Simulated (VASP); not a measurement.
In3GaSb2N2: single point with PBE

In3GaSb2N2:

```xyz
8
Lattice="-3.3183 -0.0064 0.0084 -1.6535 -2.8760 0.0037 0.0495 -0.0137 18.2022" Properties=species:S:1:pos:R:3 pbc="T T T"
In   -1.6596   -0.5791    8.7096
In   -1.6725   -0.5846   14.9249
In   -1.7072   -0.5703    2.4040
Ga   -1.6618   -2.5000   17.7669
Sb   -1.7003   -0.5746    5.6135
Sb   -1.6799   -0.5844   12.0117
N    -1.6665   -2.5004   15.8089
N    -1.7137   -0.5703    0.1530
```

| Quantity | Value |
| --- | --- |
| Program | VASP 6.6.1 |
| Task | single point |
| Functional | PBE |
| Potentials or basis | VASP PAW PBE potentials, release 64 (In_d, Ga_d, Sb, N) |
| Cutoff | 520 eV |
| k mesh | 8 × 8 × 2 |
| Occupations | gaussian, width 0.2 eV |
| Spin | no spin polarisation |
| Dipole correction | no |
| Further INCAR settings | ALGO = Normal; EDIFF = 1e-06; NBANDS = 46 |

The pressure is 0.0 GPa and the largest force is 0.032 eV/Å. The band gap on the k mesh is zero (bands 36 and 37 overlap by 3.75 eV).

Forces on the atoms (eV/Å):
```
In  -0.002  0.000  0.008
In   0.000 -0.001 -0.030
In   0.000 -0.001  0.032
Ga  -0.001  0.006 -0.023
Sb   0.001  0.000 -0.007
Sb   0.000  0.001 -0.009
N    0.001  0.002  0.026
N    0.002 -0.007  0.003
```

Levels at points of the mesh, in eV from the Fermi level:
| k point | band 33 | band 34 | band 35 | band 36 | band 37 | band 38 | band 39 | band 40 |
| --- | --- | --- | --- | --- | --- | --- | --- | --- |
| (0.00, 0.00, 0.00) | -0.46 | -0.45 | 0.08 | 2.43 | 2.80 | 4.72 | 5.13 | 5.13 |
| (0.50, 0.00, 0.00) | -1.81 | -1.54 | -1.54 | -1.06 | -0.58 | 0.98 | 2.26 | 2.32 |
| (0.50, 0.50, 0.00) | -1.81 | -1.54 | -1.54 | -1.06 | -0.58 | 0.99 | 2.26 | 2.32 |
| (0.00, 0.50, 0.00) | -1.81 | -1.54 | -1.53 | -1.06 | -0.58 | 0.99 | 2.25 | 2.31 |
| (0.00, 0.00, 0.50) | -0.46 | -0.45 | 1.04 | 1.56 | 3.09 | 5.13 | 5.13 | 5.13 |
| (0.50, 0.00, 0.50) | -1.64 | -1.56 | -1.54 | -1.12 | -0.75 | 1.21 | 2.26 | 2.32 |
| (0.50, 0.50, 0.50) | -1.64 | -1.57 | -1.54 | -1.12 | -0.76 | 1.21 | 2.26 | 2.32 |
| (0.00, 0.50, 0.50) | -1.63 | -1.57 | -1.54 | -1.12 | -0.75 | 1.21 | 2.25 | 2.31 |

Wall time 19 min on 1 thread of AMD EPYC 7R43 64-Core Processor (Zen 3) (shared host), peak memory 0.64 GiB.

Caveat: spin-orbit coupling is left out, which moves the levels of the heavy elements.
